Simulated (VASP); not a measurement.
A run of VASP 6.6.1 is set up as follows.

File INCAR:

```
SYSTEM = MgSe
  PREC = Accurate
  ENCUT = 600
  EDIFF = 1E-6
  ISMEAR = 0
  SIGMA = 0.02
  LREAL = .False.
  LASPH = .True.
  NELM = 120
  ALGO = Normal
  ISIF = 2
  LWAVE = .False.
  LCHARG = .False.
  GGA = RP
  NBANDS = 16
  GGA_COMPAT = .False.
```

Contents of KPOINTS:

```
regular mesh
0
Gamma
  6 6 6
  0 0 0
```

POSCAR

```
MgSe
1.0
    4.6015981123      0.0000000000      0.0000000000
    0.0000000000      4.6015981123      0.0000000000
    0.0000000000      0.0000000000      5.0090984550
Mg Se
2 2
Direct
    0.0000000000      0.0000000000      0.0000000000
    0.5000000000      0.5000000000      0.0000000000
    0.5000000000      0.0000000000      0.7472467898
    0.0000000000      0.5000000000      0.2527532102
```

Potentials or basis: VASP PAW PBE potentials, release 64 (Mg, Se).

Command:

```console
$ cat potpaw_PBE.64/Mg/POTCAR potpaw_PBE.64/Se/POTCAR > POTCAR
$ mpirun -np 1 vasp_std > vasp.out
```

(1) Predict the largest force.

(2) Predict the band gap on the k mesh.

(3) Estimate the pressure.

Answers

(1) 0.052 eV/Å.

(2) 2.42 eV.

(3) 1.4 GPa.

Caveat: the PAW data sets were made with another functional, which shifts forces and pressure a little.

Cost: the RPBE single point behind this (4 atoms in its input) needed 1.9 min of wall time on one MPI rank of Intel Xeon 8259CL. The host was shared, so the time is rough.
